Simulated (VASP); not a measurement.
Ni: single point with LDA

The system is Ni.

```xyz
1
Lattice="0.0000 1.6407 1.6407 1.6407 0.0000 1.6407 1.6407 1.6407 0.0000" Properties=species:S:1:pos:R:3 pbc="T T T"
Ni    0.0000    0.0000    0.0000
```

- Program: VASP 6.6.1
- Task: single point
- Functional: LDA
- Potentials or basis: VASP PAW LDA potentials, release 64 (Ni)
- Cutoff: 520 eV
- k mesh: 24 × 24 × 24
- Occupations: gaussian, width 0.15 eV
- Spin: no spin polarisation
- Dipole correction: no
- Further INCAR settings: ALGO = Fast; EDIFF = 1e-06; NBANDS = 11

```
Pressure               : 42.1 GPa
Band gap on the k mesh : zero (bands 5 and 6 overlap by 1.32 eV)
```

Levels at points of the mesh, in eV from the Fermi level:
```csv
k point,band 1,band 2,band 3,band 4,band 5,band 6,band 7,band 8,band 9,band 10
"(0.00, 0.00, 0.00)",-10.39,-2.56,-2.56,-2.56,-1.01,-1.01,25.58,31.07,31.07,31.07
"(0.50, 0.00, 0.00)",-5.79,-2.62,-2.62,-0.51,-0.01,-0.01,7.70,24.00,28.55,28.55
"(0.50, 0.50, 0.00)",-5.78,-5.05,-0.01,0.24,0.24,2.76,11.58,16.98,16.98,22.91
```

It took 66 s on 1 thread of Intel(R) Xeon(R) Platinum 8259CL CPU @ 2.50GHz (Skylake/Cascade Lake), with other jobs on the host, peak memory 0.15 GiB.

Caveat: the cell stands under pressure; the run has no spin polarisation. Spin polarisation is off, so any magnetic state and its effect on volume and gap are missing.
